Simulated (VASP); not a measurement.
# CaO (Fm-3m) in VASP: further runs, part 2 of 2

VASP 6.6.1. Earlier steps stand in the parts before.

### Step 3. Single point, PBE

This run uses another cell than the first one, of 13.89 Å³/atom.

Contents of INCAR:

```
PREC     = Accurate       # precision mode
ENCUT    = 600            # plane-wave cutoff, eV
EDIFF    = 1E-6           # SCF threshold, eV
ISMEAR   = 0              # smearing method
SIGMA    = 0.1            # smearing width, eV
LREAL    = False          # projectors in reciprocal space
LASPH    = True           # aspherical terms in the spheres
NELM     = 120            # most SCF steps
ALGO     = Normal         # electronic algorithm
ISIF     = 2              # what is computed and relaxed
LWAVE    = False          # write WAVECAR
LCHARG   = False          # write CHGCAR
GGA      = PE             # functional
NBANDS   = 15             # bands
GGA_COMPAT= False
```

Contents of KPOINTS:

```
regular mesh
0
Gamma
  6 6 6
```

Contents of POSCAR:

```
CaO
1.0
    0.0000000000      2.4035557000      2.4035557000
    2.4035557000      0.0000000000      2.4035557000
    2.4035557000      2.4035557000      0.0000000000
Ca O
1 1
Direct
    0.0000000000      0.0000000000      0.0000000000
    0.5000000000      0.5000000000      0.5000000000
```

Potentials or basis: VASP PAW PBE potentials, release 64 (Ca_sv, O).

Started as:

```console
$ cat potpaw_PBE.64/Ca_sv/POTCAR potpaw_PBE.64/O/POTCAR > POTCAR
$ mpirun -np 1 vasp_std > vasp.out
```

OUTCAR:

```text
PREC = Accurate
   ENCUT = 600
   EDIFF = 1E-6
   ISMEAR = 0
   LREAL = False
   LASPH = True
   NELM = 120
   ISIF = 2
   GGA = PE

 ion  position               nearest neighbor table
   1  0.000  0.000  0.000-   2 2.40   2 2.40   2 2.40   2 2.40   2 2.40   2 2.40
   2  0.500  0.500  0.500-   1 2.40   1 2.40   1 2.40   1 2.40   1 2.40   1 2.40

  LATTYP: Found a face centered cubic cell.
 ALAT       =     4.8071114000

  Lattice vectors:

 A1 = (   0.0000000000,   2.4035557000,   2.4035557000)
 A2 = (   2.4035557000,   0.0000000000,   2.4035557000)
 A3 = (   2.4035557000,   2.4035557000,   0.0000000000)

Analysis of symmetry for initial positions (statically):
=====================================================================
 Subroutine PRICEL returns:
 Original cell was already a primitive cell.

 Routine SETGRP: Setting up the symmetry group for a
 face centered cubic supercell.

 Subroutine GETGRP returns: Found 48 space group operations
 (whereof 48 operations were pure point group operations)
 out of a pool of 48 trial point group operations.

The static configuration has the point symmetry O_h .

Analysis of symmetry for dynamics (positions and initial velocities):
=====================================================================
 Subroutine PRICEL returns:
 Original cell was already a primitive cell.

 Routine SETGRP: Setting up the symmetry group for a
 face centered cubic supercell.

 Subroutine GETGRP returns: Found 48 space group operations
 (whereof 48 operations were pure point group operations)
 out of a pool of 48 trial point group operations.

The dynamic configuration has the point symmetry O_h .

 Subroutine INISYM returns: Found 48 space group operations
 (whereof 48 operations are pure point group operations),
 and found     1 'primitive' translations

----------------------------------------------------------------------------------------

                                     Primitive cell

  volume of cell :      27.7711

  direct lattice vectors                    reciprocal lattice vectors
     0.000000000  2.403555700  2.403555700    -0.208025135  0.208025135  0.208025135
     2.403555700  0.000000000  2.403555700     0.208025135 -0.208025135  0.208025135
[... 111 lines left out ...]
 maximum number of plane-waves:       941
   NGX = 13   NGY = 13   NGZ = 13

 number of electron      15.9999997 magnetization

 Free energy of the ion-electron system (eV)
  ---------------------------------------------------
  ext. energy  EPLUGINS =         0.00000000
  ---------------------------------------------------
  free energy    TOTEN  =       -12.80356446 eV

  energy without entropy =      -12.80356446  energy(sigma->0) =      -12.80356446

 E-fermi :   2.8253     XC(G=0): -10.4730

 val. band max:        2.3466341142   @ k =   0.0000   0.0000   0.0000
 cond. band min:       5.9828110395   @ k =   0.5000   0.5000   0.0000
 fundamental gap:      3.6361769253
 Fermi energy:         2.8253204836

 k-point     1 :       0.0000    0.0000    0.0000
  band No.  band energies     occupation
      1     -35.2920      2.00000
      2     -16.0566      2.00000
      3     -16.0566      2.00000
      4     -16.0566      2.00000
      5     -13.1850      2.00000
      6       2.3466      2.00000
      7       2.3466      2.00000
      8       2.3466      2.00000
      9       7.0566      0.00000
     10       8.5712      0.00000
     11       8.5712      0.00000
     12       8.5712      0.00000
     13      10.0741      0.00000
     14      10.0741      0.00000
[... 257 lines left out ...]
      2     -16.5656      2.00000
      3     -16.4367      2.00000
      4     -16.3789      2.00000
      5     -12.6528      2.00000
      6       1.1352      2.00000
      7       1.2735      2.00000
      8       1.5378      2.00000
      9       7.3691      0.00000
     10      10.0140      0.00000
     11      10.6805      0.00000
     12      11.8817      0.00000
     13      12.0419      0.00000
     14      15.2645      0.00000
     15      15.9929      0.00000

------------------------ aborting loop because EDIFF is reached ----------------------------------------

  FORCE on cell =-STRESS in cart. coord.  units (eV):
  Direction    XX          YY          ZZ          XY          YZ          ZX
  --------------------------------------------------------------------------------------
  -------------------------------------------------------------------------------------
  Total        0.3585011      0.3585011      0.3585011      0.0000000     -0.0000000     -0.0000000
  in kB       20.6827602     20.6827602     20.6827602      0.0000000     -0.0000000     -0.0000000
  external PRESSURE =      20.6827602 kB  Pullay stress =       0.0000000 kB

 VOLUME and BASIS-vectors are now :
 -----------------------------------------------------------------------------
  energy-cutoff  :      600.00
  volume of cell :       27.77
      direct lattice vectors                 reciprocal lattice vectors
     0.000000000  2.403555700  2.403555700    -0.208025135  0.208025135  0.208025135
     2.403555700  0.000000000  2.403555700     0.208025135 -0.208025135  0.208025135
     2.403555700  2.403555700  0.000000000     0.208025135  0.208025135 -0.208025135

 POSITION                                       TOTAL-FORCE (eV/Angst)
 -----------------------------------------------------------------------------------
      0.00000      0.00000      0.00000         0.000000      0.000000     -0.000000
      2.40356      2.40356      2.40356         0.000000      0.000000      0.000000
 -----------------------------------------------------------------------------------
    total drift:                                0.000000      0.000000      0.000000

  FREE ENERGIE OF THE ION-ELECTRON SYSTEM (eV)
  ---------------------------------------------------
  free  energy   TOTEN  =       -12.8035644563 eV

  energy  without entropy=      -12.8035644563  energy(sigma->0) =      -12.80356446
```

stdout:

```text
POSCAR found type information on POSCAR CaO
 POSCAR found :  2 types and       2 ions
 scaLAPACK will be used
 LDA part: xc-table for (Slater+PW92), standard interpolation
 POSCAR, INCAR and KPOINTS ok, starting setup
 FFT: planning ... GRIDC
 FFT: planning ... GRID_SOFT
 FFT: planning ... GRID
 WAVECAR not read
 entering main loop
```

It took 7.7 s on 1 thread of Intel Xeon (Emerald Rapids), shared host; peak memory 0.16 GiB.

What came out:

- Free energy: -12.8036 eV
- Pressure: 2.1 GPa
- Band gap on the k mesh: 3.64 eV (least direct gap 4.01 eV)

Levels at points of the mesh, in eV from the valence-band top:
| k point | band 6 | band 7 | band 8 | band 9 | band 10 | band 11 |
| --- | --- | --- | --- | --- | --- | --- |
| (0.00, 0.00, 0.00) | 0.00 | 0.00 | 0.00 | 4.71 | 6.22 | 6.22 |
| (0.50, 0.00, 0.00) | -2.64 | -1.20 | -1.20 | 7.05 | 8.35 | 8.35 |
| (0.50, 0.50, 0.00) | -1.30 | -0.37 | -0.37 | 3.64 | 8.04 | 8.89 |

A k mesh can miss the band edges.
